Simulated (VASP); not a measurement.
Write the native input for VASP 6.6.1 that does the following.

```yaml
Task: single point
Functional: PBE
Potentials_or_basis: VASP PAW PBE potentials, release 64 (Ta_pv, Si)
Cutoff: 520 eV
k_mesh: 4 × 4 × 1
Occupations: gaussian, width 0.1 eV
Spin: no spin polarisation
Dipole_correction: yes
Further_INCAR_settings: LREAL = Auto; ALGO = Normal; EDIFF = 1e-06; NBANDS = 104
```

The structure of Ta16Si lies in POSCAR:

```
Ta16Si
1.0
    6.6379342679      0.0000000000      0.0000000000
    0.0000000000      6.6379342679      0.0000000000
    0.0000000000      0.0000000000     20.2996559574
Ta Si
16 1
Direct
    0.2500000000      0.2500000000      0.1970476745
    0.2500000000      0.7500000000      0.1970476745
    0.7500000000      0.2500000000      0.1970476745
    0.7500000000      0.7500000000      0.1970476745
    0.0000000000      0.0000000000      0.2787970190
    0.0000000000      0.5000000000      0.2787970190
    0.5000000000      0.0000000000      0.2787970190
    0.5000000000      0.5000000000      0.2787970190
    0.2500000000      0.2500000000      0.3599139064
    0.2500000000      0.7500000000      0.3599139064
    0.7500000000      0.2500000000      0.3599139064
    0.7500000000      0.7500000000      0.3599139064
    0.0000000000      0.0000000000      0.4334879357
    0.0000000000      0.5000000000      0.4334879357
    0.5000000000      0.0000000000      0.4334879357
    0.5000000000      0.5000000000      0.4334879357
    0.0625000000      0.1250000000      0.5424805268
```

These files were run (other wordings do the same):

INCAR

```
PREC = Accurate
ENCUT = 520
EDIFF = 1E-6
ISMEAR = 0
SIGMA = 0.1
LREAL = Auto
LASPH = T
NELM = 80
ALGO = Normal
ISIF = 2
LWAVE = F
LCHARG = F
LDIPOL = T
IDIPOL = 3
DIPOL = 0.5 0.5 0.331
GGA = PE
NBANDS = 104
```

KPOINTS

```
Automatic mesh
0
Gamma
  4 4 1
```

Potentials or basis: VASP PAW PBE potentials, release 64 (Ta_pv, Si).

Run with:

```bash
$ cat potpaw_PBE.64/Ta_pv/POTCAR potpaw_PBE.64/Si/POTCAR > POTCAR
$ mpirun -np 1 vasp_std > vasp.out
```

It gave:

```
Largest force          : 1.239 eV/Å
Band gap on the k mesh : zero (bands 90 and 91 overlap by 0.41 eV)
```

Caveat: spin-orbit coupling is left out, which moves the levels of the heavy elements.

Run time: 78 min on 1 thread of Intel Xeon 8259CL, with other jobs on the host, peak memory 1.1 GiB.
